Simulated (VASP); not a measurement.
# TaC in VASP: single point with PBE

Aim: the single point of TaC with PBE.

All numbers are computed with VASP 6.6.1; they aren't measurements. Logs are shortened: lines on timing, memory, paths and dates and some standing lists are left out, and cuts for length are marked.

## (1) The cell of the first run

The cell holds a slab with vacuum, 8 atoms: a = 3.165 Å, b = 3.165 Å, c = 28.836 Å, α = 90.00°, β = 90.00°, γ = 90.00°.

## (2) Single point, PBE

INCAR

```
PREC = Accurate
ENCUT = 520
EDIFF = 1E-6
ISMEAR = 1
SIGMA = 0.1
LREAL = F
LASPH = T
NELM = 120
ALGO = Normal
ISIF = 2
LWAVE = F
LCHARG = F
LDIPOL = T
IDIPOL = 3
DIPOL = 0.5 0.5 0.323
GGA = PE
NBANDS = 40
GGA_COMPAT = F
NELMDL = -8
```

KPOINTS

```
regular mesh
0
Gamma
  10 10 1
```

POSCAR

```
TaC
1.0
    3.1646185137      0.0000000000      0.0000000000
    0.0000000000      3.1646185137      0.0000000000
    0.0000000000      0.0000000000     28.8355160531
Ta C
4 4
Direct
    0.0000000000      0.0000000000      0.2080767339
    0.5000000000      0.5000000000      0.2838564245
    0.0000000000      0.0000000000      0.3611017729
    0.5000000000      0.5000000000      0.4394597884
    0.5000000000      0.5000000000      0.2080767339
    0.0000000000      0.0000000000      0.2819865960
    0.5000000000      0.5000000000      0.3617382673
    0.0000000000      0.0000000000      0.4360512231
```

Potentials or basis: VASP PAW PBE potentials, release 64 (Ta_pv, C).

Run with:

```
> cat potpaw_PBE.64/Ta_pv/POTCAR potpaw_PBE.64/C/POTCAR > POTCAR
> mpirun -np 1 vasp_std > vasp.out
```

OUTCAR:

```text
PREC = Accurate
   ENCUT = 520
   EDIFF = 1E-6
   ISMEAR = 1
   LREAL = F
   LASPH = T
   NELM = 120
   ISIF = 2
   GGA = PE
   NELMDL = -8

 ion  position               nearest neighbor table
   1  0.000  0.000  0.208-   6 2.13   5 2.24   5 2.24   5 2.24   5 2.24   2 3.13   2 3.13   2 3.13
                             2 3.13
   2  0.500  0.500  0.284-   5 2.19   6 2.24   6 2.24   6 2.24   6 2.24   7 2.25   1 3.13   1 3.13
                             1 3.13   1 3.13   3 3.16   3 3.16   3 3.16   3 3.16
   3  0.000  0.000  0.361-   8 2.16   7 2.24   7 2.24   7 2.24   7 2.24   6 2.28   2 3.16   2 3.16
                             2 3.16   2 3.16   4 3.18   4 3.18   4 3.18   4 3.18
   4  0.500  0.500  0.439-   8 2.24   8 2.24   8 2.24   8 2.24   7 2.24   3 3.18   3 3.18   3 3.18
                             3 3.18
   5  0.500  0.500  0.208-   2 2.19   1 2.24   1 2.24   1 2.24   1 2.24
   6  0.000  0.000  0.282-   1 2.13   2 2.24   2 2.24   2 2.24   2 2.24   3 2.28
   7  0.500  0.500  0.362-   3 2.24   3 2.24   3 2.24   3 2.24   4 2.24   2 2.25
   8  0.000  0.000  0.436-   3 2.16   4 2.24   4 2.24   4 2.24   4 2.24

  LATTYP: Found a simple tetragonal cell.
 ALAT       =     3.1646185137
 C/A-ratio  =     9.1118458444

  Lattice vectors:

 A1 = (   3.1646185137,   0.0000000000,   0.0000000000)
 A2 = (   0.0000000000,   3.1646185137,   0.0000000000)
 A3 = (   0.0000000000,   0.0000000000,  28.8355160531)

Analysis of symmetry for initial positions (statically):
=====================================================================
 Subroutine PRICEL returns:
 Original cell was already a primitive cell.

 Routine SETGRP: Setting up the symmetry group for a
 simple tetragonal supercell.

 Subroutine GETGRP returns: Found  8 space group operations
 (whereof  8 operations were pure point group operations)
 out of a pool of 16 trial point group operations.

The static configuration has the point symmetry C_4v.

Analysis of symmetry for dynamics (positions and initial velocities):
=====================================================================
 Subroutine PRICEL returns:
 Original cell was already a primitive cell.

 Routine SETGRP: Setting up the symmetry group for a
 simple tetragonal supercell.

 Subroutine GETGRP returns: Found  8 space group operations
 (whereof  8 operations were pure point group operations)
 out of a pool of 16 trial point group operations.

The dynamic configuration has the point symmetry C_4v.

 Subroutine INISYM returns: Found  8 space group operations
[... 118 lines left out ...]
   EMIN   =  10.00;   EMAX   =-10.00  energy-range for DOS
   EFERMI =   0.00;   METHOD = LEGACY
   ISMEAR =     1;   SIGMA  =   0.10  broadening in eV -4-tet -1-fermi 0-gaus
   EFERMI_NEDOS =   21; number of points for ismear=-14 and -15
   IALGO  =     38    algorithm
   IMIX   =      4    mixing-type and parameters
     AMIX     =   0.40;   BMIX     =  1.00
     AMIX_MAG =   1.60;   BMIX_MAG =  1.00
  volume/ion in A,a.u.               =      36.10       243.60
  Fermi-wavevector in a.u.,A,eV,Ry     =   0.969620  1.832317 12.791705  0.940164
  Thomas-Fermi vector in A             =   2.099688
   LORBIT       =      0    0 simple, 1 ext, 2 COOP (PROOUT), +10 PAW based schemes
   GGA     = PE    functional components
   LHFCALC =     F    Hartree Fock is set to
   AEXX    =    0.0000 exact exchange contribution
   IVDW    =     0    specifies the selected vdW correction
   LEPSILON=     F    determine dielectric tensor
   LRPA    =     F    only Hartree local field effects (RPA)
 non-spin polarized calculation
 Methfessel and Paxton  Order N= 1 SIGMA  =   0.10
  energy-cutoff  :      520.00
  volume of cell :      288.78
 maximum number of plane-waves:      7860
 NGX is ok and might be reduce to    24
   NGX = 11   NGY = 11   NGZ =107

 dipolmoment           0.000000      0.000000     -0.001013 electrons x Angstroem

 number of electron      59.9999988 magnetization

 dipolmoment           0.000000      0.000000      0.002142 electrons x Angstroem

 Free energy of the ion-electron system (eV)
  ---------------------------------------------------
  ext. energy  EPLUGINS =         0.00000000
  ---------------------------------------------------
  free energy    TOTEN  =       -86.23570141 eV

  energy without entropy =      -86.23493464  energy(sigma->0) =      -86.23544582

 E-fermi :   0.2742     XC(G=0):  -4.8153

 val. band max:        0.2452685669   @ k =   0.3000   0.3000   0.0000
 cond. band min:       0.2928089199   @ k =   0.1000   0.0000   0.0000
 fundamental gap:      0.0475403530
 Fermi energy:         0.2741581346

 k-point     1 :       0.0000    0.0000    0.0000
  band No.  band energies     occupation
      1     -35.4213      2.00000
      2     -35.3328      2.00000
      3     -35.1149      2.00000
      4     -35.0292      2.00000
      5     -35.0292      2.00000
      6     -34.9405      2.00000
[... 892 lines left out ...]
     39       4.2609      0.00000
     40       4.2993      0.00000

------------------------ aborting loop because EDIFF is reached ----------------------------------------

 vacuum level on the upper side and lower side of the slab       (xc-potential included)        -0.130        -0.167

  FORCE on cell =-STRESS in cart. coord.  units (eV):
  Direction    XX          YY          ZZ          XY          YZ          ZX
  --------------------------------------------------------------------------------------
  -------------------------------------------------------------------------------------
  Total       -5.0480883     -5.0480883     -1.8743679      0.0000000      0.0000000      0.0000000
  in kB      -28.0070310    -28.0070310    -10.3990811      0.0000000      0.0000000      0.0000000
  external PRESSURE =     -22.1377143 kB  Pullay stress =       0.0000000 kB

 VOLUME and BASIS-vectors are now :
 -----------------------------------------------------------------------------
  energy-cutoff  :      520.00
  volume of cell :      288.78
      direct lattice vectors                 reciprocal lattice vectors
     3.164618514  0.000000000  0.000000000     0.315993854  0.000000000  0.000000000
     0.000000000  3.164618514  0.000000000     0.000000000  0.315993854  0.000000000
     0.000000000  0.000000000 28.835516053     0.000000000  0.000000000  0.034679456

 POSITION                                       TOTAL-FORCE (eV/Angst)
 -----------------------------------------------------------------------------------
      0.00000      0.00000      6.00000        -0.000000     -0.000000      1.465774
      1.58231      1.58231      8.18515        -0.000000     -0.000000      0.392768
      0.00000      0.00000     10.41256         0.000000     -0.000000     -0.498977
      1.58231      1.58231     12.67205         0.000000      0.000000     -2.850201
      1.58231      1.58231      6.00000         0.000000      0.000000     -1.559194
      0.00000      0.00000      8.13123         0.000000     -0.000000     -0.169269
      1.58231      1.58231     10.43091         0.000000     -0.000000      1.061538
      0.00000      0.00000     12.57376         0.000000     -0.000000      2.157562
 -----------------------------------------------------------------------------------
    total drift:                                0.000000     -0.000000     -0.000505

  FREE ENERGIE OF THE ION-ELECTRON SYSTEM (eV)
  ---------------------------------------------------
  free  energy   TOTEN  =       -86.2357014144 eV

  energy  without entropy=      -86.2349346433  energy(sigma->0) =      -86.23544582

 vacuum level on the upper side and lower side of the slab         3.492         3.453
```

OSZICAR:

```text
N       E                     dE             d eps       ncg     rms          rms(c)
DAV:   1     0.468117248372E+03    0.46812E+03   -0.32008E+04  2080   0.129E+03
DAV:   2    -0.658070483940E+02   -0.53392E+03   -0.52108E+03  2056   0.337E+02
DAV:   3    -0.100815253529E+03   -0.35008E+02   -0.34203E+02  2072   0.779E+01
[... 24 lines left out ...]
DAV:  28    -0.862356762967E+02   -0.33654E-04   -0.19381E-06  1544   0.443E-03    0.107E-03
DAV:  29    -0.862356917683E+02   -0.15472E-04   -0.61002E-07  1528   0.247E-03    0.625E-04
DAV:  30    -0.862356979666E+02   -0.61984E-05   -0.23483E-07  1408   0.192E-03    0.681E-04
DAV:  31    -0.862357005620E+02   -0.25954E-05   -0.13334E-07  1400   0.100E-03    0.192E-04
DAV:  32    -0.862357014144E+02   -0.85235E-06   -0.41742E-08  1272   0.544E-04
   1 F= -.86235701E+02 E0= -.86235446E+02  d E =-.766771E-03
```

stdout:

```text
POSCAR found type information on POSCAR TaC
 POSCAR found :  2 types and       8 ions
 scaLAPACK will be used
 LDA part: xc-table for (Slater+PW92), standard interpolation
 POSCAR, INCAR and KPOINTS ok, starting setup
 FFT: planning ... GRIDC
 FFT: planning ... GRID_SOFT
 FFT: planning ... GRID
 WAVECAR not read
 entering main loop
```

Run time: 6.6 min. Hardware: 1 thread of Intel Xeon Platinum 8375C at 2.90GHz (Ice Lake), shared host; peak memory 0.45 GiB.

Results:

```yaml
Free_energy: -86.2357 eV
Largest_force: 2.850 eV/Å
Band_gap_on_the_k_mesh: zero (bands 30 and 31 overlap by 2.14 eV)
```

Forces on the atoms (eV/Å):
```
Ta   0.000  0.000  1.466
Ta   0.000  0.000  0.393
Ta   0.000  0.000 -0.499
Ta   0.000  0.000 -2.850
C    0.000  0.000 -1.559
C    0.000  0.000 -0.169
C    0.000  0.000  1.062
C    0.000  0.000  2.158
```

Caveat: spin-orbit coupling is left out, which moves the levels of the heavy elements.
